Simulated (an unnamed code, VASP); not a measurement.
Two plane-wave programs on MgO

Contents of INCAR:

```
SYSTEM = MgO
PREC     = Accurate       ! precision mode
ENCUT    = 840            ! plane-wave cutoff, eV
EDIFF    = 1E-6           ! SCF threshold, eV
ISMEAR   = -1             ! smearing method
SIGMA    = 5E-4           ! smearing width, eV
LREAL    = .False.        ! projectors in reciprocal space
LASPH    = .True.         ! aspherical terms in the spheres
NELM     = 120            ! most SCF steps
ALGO     = Normal         ! electronic algorithm
ISIF     = 2              ! what is computed and relaxed
LWAVE    = .False.        ! write WAVECAR
LCHARG   = .False.        ! write CHGCAR
GGA      = PE             ! functional
NBANDS   = 15             ! bands
GGA_COMPAT= .False.
```

The input KPOINTS:

```
regular mesh
0
Gamma
  8 8 8
  0 0 0
```

The input POSCAR:

```
MgO
1.0
    0.0000000000      2.1715000000      2.1715000000
    2.1715000000      0.0000000000      2.1715000000
    2.1715000000      2.1715000000      0.0000000000
Mg O
1 1
Direct
    0.0000000000      0.0000000000      0.0000000000
    0.5000000000      0.5000000000      0.5000000000
```

Input for the unnamed code:

```yaml
crystal:
  lattice:
    - [0.0, 2.1715, 2.1715]
    - [2.1715, 0.0, 2.1715]
    - [2.1715, 2.1715, 0.0]
  atoms:
    - { symbol: Mg, position: [0.0, 0.0, 0.0] }
    - { symbol: O, position: [0.5, 0.5, 0.5] }
hamiltonian:
  xc: pbe
  pseudopotentials: { kind: paw }
basis:
  ecutwfc: 420
kpoints:
  mp_grid: { grid: [8, 8, 8] }
scf:
  occupations: { method: fermi_dirac, width: 0.0005 }
  lower_state_search: "off"
  algorithm: density_mixing
  max_iter: 60
  mixing: {}
output:
  forces: true
  stress: true
```

Alike in both runs: task single point; functional PBE; k mesh 8 × 8 × 8; occupations fermi-dirac, width 0.0005 eV; no spin polarisation.

|  | VASP | unnamed code |
| --- | --- | --- |
| version | VASP 6.6.1 | unnamed code |
| potentials or method | VASP PAW PBE potentials, release 64 (Mg_sv, O) | PAW, plane waves, scalar-relativistic |
| plane-wave cutoff (eV) | 840 | 420 |
| valence electrons in the cell | 16 | 16 |

```tsv
	VASP	unnamed code	unnamed code less VASP
pressure (GPa)	-8.2	-8.2	+0.04
```

Run times:

|  | unnamed code | VASP |
| --- | --- | --- |
| wall time | 0.37 s | not given |
| run on | 2 threads | 1 core |
| processor | Arm Neoverse V2 | Intel Xeon Platinum 8259CL (Skylake/Cascade Lake) |
| launch command | `dft run input.yaml --threads 2 --pin off --max-ram 5120MiB --backend cpu --events-out ev --progress --plain --runs-dir out` | `mpirun -np 1 vasp_std > vasp.out` |

Each time is that of a single run on a shared host, so it is rough. A time includes anything else that the run computed. The unnamed code was a development build. These times show the scale of the cost.
